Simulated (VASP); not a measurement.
# BiAuSe (P1) in VASP: further runs

BiAuSe is run at these levels: PBE; tasks: single point.

Program: VASP 6.6.1. These are calculated values, not measurements. Logs are shortened: lines on timing, memory, paths and dates and some standing lists are left out, and cuts for length are marked.

## (1) The cell of the first run

The typed cell holds 12 atoms: a = 6.567 Å, b = 6.416 Å, c = 6.595 Å, α = 88.58°, β = 91.45°, γ = 90.52°.

## (2) Single point, PBE

Contents of INCAR:

```
  PREC = Accurate
  ENCUT = 520
  EDIFF = 1E-6
  ISMEAR = 1
  SIGMA = 0.15
  LREAL = F
  LASPH = T
  NELM = 100
  ALGO = Normal
  ISIF = 2
  LWAVE = F
  LCHARG = F
  GGA = PE
  NBANDS = 76
```

Contents of KPOINTS:

```
Automatic mesh
0
Gamma
  2 3 2
```

Contents of POSCAR:

```
BiAuSe
1.0
    6.5660810000     -0.0291070000     -0.0832740000
   -0.0291070000      6.4150080000      0.0803560000
   -0.0832740000      0.0803560000      6.5942950000
Au Bi Se
4 4 4
Direct
    0.9918981500      0.9947470686      0.9913357578
    0.4891382554      0.0067224298      0.4920591680
    0.4893517106      0.5044737635      0.0003152392
    0.0219563356      0.4964353487      0.5113040640
    0.6181385894      0.6155631045      0.6106690229
    0.8908857845      0.3813201862      0.1110927336
    0.1091181698      0.8788515147      0.3870477002
    0.3922962756      0.1172745670      0.8805102539
    0.3753536209      0.3887649019      0.3824662993
    0.1242167687      0.6314427790      0.8731532046
    0.8737654632      0.1097042528      0.6143291361
    0.6149420688      0.8845212376      0.1180161181
```

Potentials or basis: VASP PAW PBE potentials, release 64 (Au, Bi_d, Se).

The run is started by

```sh
$ cat potpaw_PBE.64/Au/POTCAR potpaw_PBE.64/Bi_d/POTCAR potpaw_PBE.64/Se/POTCAR > POTCAR
$ mpirun -np 1 vasp_std > vasp.out
```

OUTCAR:

```text
PREC = Accurate
   ENCUT = 520
   EDIFF = 1E-6
   ISMEAR = 1
   LREAL = F
   LASPH = T
   NELM = 100
   ISIF = 2
   GGA = PE

 ion  position               nearest neighbor table
   1  0.992  0.995  0.991-  10 2.64  11 2.67   6 2.71  12 2.71   7 2.79   8 2.85
   2  0.489  0.007  0.492-   9 2.65   7 2.70  11 2.71   5 2.75  12 2.76   8 2.77
   3  0.489  0.504  0.000-  10 2.65   8 2.69  12 2.69   9 2.73   5 2.80   6 2.83
   4  0.022  0.496  0.511-   9 2.60  10 2.63   7 2.63  11 2.73   5 2.86   6 2.87
   5  0.618  0.616  0.611-   9 2.62   2 2.75   3 2.80   4 2.86   8 3.92
   6  0.891  0.381  0.111-  10 2.71   1 2.71   3 2.83   4 2.87
   7  0.109  0.879  0.387-   4 2.63  11 2.66   2 2.70   1 2.79
   8  0.392  0.117  0.881-  12 2.57   3 2.69   2 2.77   1 2.85   5 3.92
   9  0.375  0.389  0.382-   4 2.60   5 2.62   2 2.65   3 2.73
  10  0.124  0.631  0.873-   4 2.63   1 2.64   3 2.65   6 2.71
  11  0.874  0.110  0.614-   7 2.66   1 2.67   2 2.71   4 2.73
  12  0.615  0.885  0.118-   8 2.57   3 2.69   1 2.71   2 2.76

  LATTYP: Found a triclinic cell.
 ALAT       =     6.5953103182
 B/A-ratio  =     0.9956580101
 C/A-ratio  =     0.9727483589
 COS(alpha) =     0.0091274919
 COS(beta)  =     0.0247632233
 COS(gamma) =     0.0253584645

  Lattice vectors:

 A1 = (   0.0832740000,  -0.0803560000,  -6.5942950000)
 A2 = (   6.5660810000,  -0.0291070000,  -0.0832740000)
 A3 = (   0.0291070000,  -6.4150080000,  -0.0803560000)

Analysis of symmetry for initial positions (statically):
=====================================================================
 Subroutine PRICEL returns:
 Original cell was already a primitive cell.

 Routine SETGRP: Setting up the symmetry group for a
 triclinic supercell.

 Subroutine GETGRP returns: Found  1 space group operations
 (whereof  1 operations were pure point group operations)
 out of a pool of  2 trial point group operations.

The static configuration has the point symmetry C_1 .

Analysis of symmetry for dynamics (positions and initial velocities):
=====================================================================
 Subroutine PRICEL returns:
 Original cell was already a primitive cell.

 Routine SETGRP: Setting up the symmetry group for a
 triclinic supercell.

 Subroutine GETGRP returns: Found  1 space group operations
 (whereof  1 operations were pure point group operations)
 out of a pool of  2 trial point group operations.

The dynamic configuration has the point symmetry C_1 .

 Subroutine INISYM returns: Found  1 space group operations
 (whereof  1 operations are pure point group operations),
 and found     1 'primitive' translations

----------------------------------------------------------------------------------------

                                     Primitive cell

  volume of cell :     277.6693

  direct lattice vectors                    reciprocal lattice vectors
     6.566081000 -0.029107000 -0.083274000     0.152325097  0.000667156  0.001915460
    -0.029107000  6.415008000  0.080356000     0.000667156  0.155911171 -0.001891459
    -0.083274000  0.080356000  6.594295000     0.001915460 -0.001891459  0.151693471

  length of vectors
     6.566673547  6.415577288  6.595310318     0.152338601  0.155924071  0.151717355

  position of ions in fractional coordinates (direct lattice)
     0.991898150  0.994747069  0.991335758
     0.489138255  0.006722430  0.492059168
     0.489351711  0.504473764  0.000315239
     0.021956336  0.496435349  0.511304064
     0.618138589  0.615563104  0.610669023
     0.890885784  0.381320186  0.111092734
     0.109118170  0.878851515  0.387047700
     0.392296276  0.117274567  0.880510254
     0.375353621  0.388764902  0.382466299
     0.124216769  0.631442779  0.873153205
     0.873765463  0.109704253  0.614329136
     0.614942069  0.884521238  0.118016118

  ion indices of the primitive-cell ions
   primitive index   ion index
                 1           1
                 2           2
                 3           3
                 4           4
                 5           5
                 6           6
                 7           7
                 8           8
                 9           9
                10          10
                11          11
                12          12

----------------------------------------------------------------------------------------

 KPOINTS: Automatic mesh

Automatic generation of k-mesh.
 Grid dimensions read from file:
 generate k-points for:    2    3    2

 Generating k-lattice:

  Cartesian coordinates                     Fractional coordinates (reciprocal lattice)
     0.076162549  0.000333578  0.000957730     0.500000000  0.000000000 -0.000000000
     0.000222385  0.051970390 -0.000630486     0.000000000  0.333333333  0.000000000
     0.000957730 -0.000945730  0.075846736    -0.000000000  0.000000000  0.500000000

  Length of vectors
     0.076169300  0.051974690  0.075858677

  Shift w.r.t. Gamma in fractional coordinates (k-lattice)
     0.000000000  0.000000000  0.000000000

 Subroutine IBZKPT returns following result:
 ===========================================

 Found      8 irreducible k-points:

 Following reciprocal coordinates:
            Coordinates               Weight
  0.000000  0.000000  0.000000      1.000000
  0.500000 -0.000000  0.000000      1.000000
  0.000000  0.333333  0.000000      2.000000
  0.500000  0.333333  0.000000      2.000000
  0.000000 -0.000000  0.500000      1.000000
  0.500000 -0.000000  0.500000      1.000000
  0.000000  0.333333  0.500000      2.000000
  0.500000  0.333333  0.500000      2.000000
   k-points           NKPTS =      8   k-points in BZ     NKDIM =      8   number of bands    NBANDS=     76
   number of dos      NEDOS =    301   number of ions     NIONS =     12
   total plane-waves  NPLWV = 120000
   dimension x,y,z NGX =    50 NGY =   48 NGZ =   50
   dimension x,y,z NGXF=   100 NGYF=   96 NGZF=  100
   ions per type =               4   4   4
   NGX,Y,Z   is equivalent  to a cutoff of  12.66, 12.44, 12.60 a.u.
   NGXF,Y,Z  is equivalent  to a cutoff of  25.32, 24.88, 25.21 a.u.
 SYSTEM =  unknown system
   PREC   = accura    normal or accurate (medium, high low for compatibility)
   ISTART =      0    job   : 0-new  1-cont  2-samecut
   ICHARG =      2    charge: 1-file 2-atom 10-const
   ISPIN  =      1    spin polarized calculation?
   LNONCOLLINEAR =      F non collinear calculations
   LSORBIT =      F    spin-orbit coupling
   LASPH  =      T    aspherical Exc in radial PAW
   ENCUT  =  520.0 eV  38.22 Ry    6.18 a.u.  12.21 11.93 12.26*2*pi/ulx,y,z
   NELM   =    100;   NELMIN=  2; NELMDL= -5     # of ELM steps
   EDIFF  = 0.1E-05   stopping-criterion for ELM
   LREAL  =      F    real-space projection
[... 7 lines left out ...]
   TEBEG  =    0.0;   TEEND  =   0.0 temperature during run
   PSTRESS=    0.0 pullay stress
   NELECT =     128.0000    total number of electrons
   NUPDOWN=      -1.0000    fix difference up-down
   EMIN   =  10.00;   EMAX   =-10.00  energy-range for DOS
   EFERMI =   0.00;   METHOD = LEGACY
   ISMEAR =     1;   SIGMA  =   0.15  broadening in eV -4-tet -1-fermi 0-gaus
   EFERMI_NEDOS =   21; number of points for ismear=-14 and -15
   IALGO  =     38    algorithm
   IMIX   =      4    mixing-type and parameters
     AMIX     =   0.40;   BMIX     =  1.00
     AMIX_MAG =   1.60;   BMIX_MAG =  1.00
  volume/ion in A,a.u.               =      23.14       156.15
  Fermi-wavevector in a.u.,A,eV,Ry     =   1.264646  2.389834 21.760190  1.599329
  Thomas-Fermi vector in A             =   2.397940
   LORBIT       =      0    0 simple, 1 ext, 2 COOP (PROOUT), +10 PAW based schemes
   GGA     = PE    functional components
   LHFCALC =     F    Hartree Fock is set to
   AEXX    =    0.0000 exact exchange contribution
   IVDW    =     0    specifies the selected vdW correction
   LEPSILON=     F    determine dielectric tensor
   LRPA    =     F    only Hartree local field effects (RPA)
 non-spin polarized calculation
 Methfessel and Paxton  Order N= 1 SIGMA  =   0.15
  energy-cutoff  :      520.00
  volume of cell :      277.67
 maximum number of plane-waves:      7491
 NGX is ok and might be reduce to    50
   NGX = 25   NGY = 23   NGZ = 25

 number of electron     128.0000000 magnetization

 Free energy of the ion-electron system (eV)
  ---------------------------------------------------
  ext. energy  EPLUGINS =         0.00000000
  ---------------------------------------------------
  free energy    TOTEN  =       -42.44777069 eV

  energy without entropy =      -42.43367093  energy(sigma->0) =      -42.44307077

 E-fermi :   7.9030     XC(G=0): -10.7369

 val. band max:        7.8974762314   @ k =   0.0000  -0.0000   0.5000
 cond. band min:       7.9053722810   @ k =   0.0000   0.3333   0.5000
 fundamental gap:      0.0078960496
 Fermi energy:         7.9030470315

 k-point     1 :       0.0000    0.0000    0.0000
  band No.  band energies     occupation
      1     -15.5837      2.00000
      2     -15.5770      2.00000
      3     -15.5743      2.00000
      4     -15.5666      2.00000
      5     -15.5378      2.00000
      6     -15.5297      2.00000
[... 68 lines left out ...]
     75      12.6619      0.00000
     76      12.7790      0.00000

 k-point     2 :       0.5000   -0.0000    0.0000
  band No.  band energies     occupation
      1     -15.5836      2.00000
      2     -15.5792      2.00000
      3     -15.5740      2.00000
      4     -15.5664      2.00000
      5     -15.5369      2.00000
      6     -15.5295      2.00000
[... 466 lines left out ...]
 k-point     8 :       0.5000    0.3333    0.5000
  band No.  band energies     occupation
      1     -15.5816      2.00000
      2     -15.5800      2.00000
      3     -15.5764      2.00000
      4     -15.5686      2.00000
      5     -15.5395      2.00000
      6     -15.5307      2.00000
[... 68 lines left out ...]
     75      11.2489      0.00000
     76      11.5247      0.00000

------------------------ aborting loop because EDIFF is reached ----------------------------------------

  FORCE on cell =-STRESS in cart. coord.  units (eV):
  Direction    XX          YY          ZZ          XY          YZ          ZX
  --------------------------------------------------------------------------------------
  -------------------------------------------------------------------------------------
  Total       20.3995915     21.9828110     19.9143212      0.0571661     -0.3823744      1.0980671
  in kB      117.7075280    126.8428509    114.9074734      0.3298539     -2.2063354      6.3359488
  external PRESSURE =     119.8192841 kB  Pullay stress =       0.0000000 kB

 VOLUME and BASIS-vectors are now :
 -----------------------------------------------------------------------------
  energy-cutoff  :      520.00
  volume of cell :      277.67
      direct lattice vectors                 reciprocal lattice vectors
     6.566081000 -0.029107000 -0.083274000     0.152325097  0.000667156  0.001915460
    -0.029107000  6.415008000  0.080356000     0.000667156  0.155911171 -0.001891459
    -0.083274000  0.080356000  6.594295000     0.001915460 -0.001891459  0.151693471

 POSITION                                       TOTAL-FORCE (eV/Angst)
 -----------------------------------------------------------------------------------
      6.40138      6.43210      6.53449        -0.001897     -0.307509     -0.408982
      3.17055      0.06843      3.20459         0.615447      0.391255     -0.309837
      3.19841      3.22198      0.00187         0.272811      0.634483      0.439922
      0.08714      3.22508      3.40975        -0.739938     -1.278412      0.232761
      3.98998      3.97992      4.02492         0.813362      0.489816      0.599041
      5.82928      2.42917      0.68903        -0.424481      0.044460      0.562235
      0.65867      5.66577      2.61384         0.210538      0.356352     -0.916696
      2.49911      0.81165      5.78310        -1.120458      0.524277     -0.684267
      2.42144      2.51374      2.52208        -0.083537     -0.781132     -0.765956
      0.72453      4.11726      5.79823         0.077156      0.077636      0.031362
      5.68286      0.72769      3.98712        -0.267709      0.717626      0.350700
      4.00219      5.66579      0.79810         0.648704     -0.868852      0.869718
 -----------------------------------------------------------------------------------
    total drift:                                0.000068     -0.000841      0.000339

  FREE ENERGIE OF THE ION-ELECTRON SYSTEM (eV)
  ---------------------------------------------------
  free  energy   TOTEN  =       -42.4477706865 eV

  energy  without entropy=      -42.4336709257  energy(sigma->0) =      -42.44307077
```

Wall time 3 min (1 thread of Intel Xeon Platinum 8488C (Sapphire Rapids), shared host); peak memory 0.41 GiB.

What came out:

```yaml
Free_energy: -42.4478 eV
Pressure: 12.0 GPa
Largest_force: 1.495 eV/Å
Band_gap_on_the_k_mesh: zero (bands 64 and 65 overlap by 0.48 eV)
```

Forces on the atoms (eV/Å):
```
Au  -0.002 -0.308 -0.409
Au   0.615  0.391 -0.310
Au   0.273  0.634  0.440
Au  -0.740 -1.278  0.233
Bi   0.813  0.490  0.599
Bi  -0.424  0.044  0.562
Bi   0.211  0.356 -0.917
Bi  -1.120  0.524 -0.684
Se  -0.084 -0.781 -0.766
Se   0.077  0.078  0.031
Se  -0.268  0.718  0.351
Se   0.649 -0.869  0.870
```

Stress tensor (GPa, compression positive):
```
11.77  0.03  0.63
 0.03 12.68 -0.22
 0.63 -0.22 11.49
```

Levels at points of the mesh, in eV from the Fermi level:
| k point | band 60 | band 61 | band 62 | band 63 | band 64 | band 65 | band 66 | band 67 | band 68 | band 69 |
| --- | --- | --- | --- | --- | --- | --- | --- | --- | --- | --- |
| (0.00, 0.00, 0.00) | -2.28 | -2.06 | -2.00 | -1.84 | 0.37 | 1.14 | 1.17 | 1.20 | 2.14 | 2.24 |
| (0.50, 0.00, 0.00) | -2.44 | -1.35 | -1.21 | -0.14 | -0.03 | 0.12 | 0.37 | 1.36 | 1.53 | 1.63 |
| (0.00, 0.00, 0.50) | -2.47 | -1.37 | -1.30 | -0.17 | -0.01 | 0.14 | 0.28 | 1.46 | 1.54 | 1.71 |
| (0.50, 0.00, 0.50) | -1.98 | -1.00 | -0.94 | -0.81 | -0.75 | -0.07 | 0.06 | 0.54 | 0.59 | 1.92 |

Caveat: the k points lie up to 0.48 Å⁻¹ apart; spin-orbit coupling is left out, which moves the levels of the heavy elements; forces of over 1 eV/Å act on the atoms, so gaps and moduli don't describe the material at rest.

[end of part 1 of 2]

The gap in the log of VASP goes by the Fermi energy; the results here count the filled bands.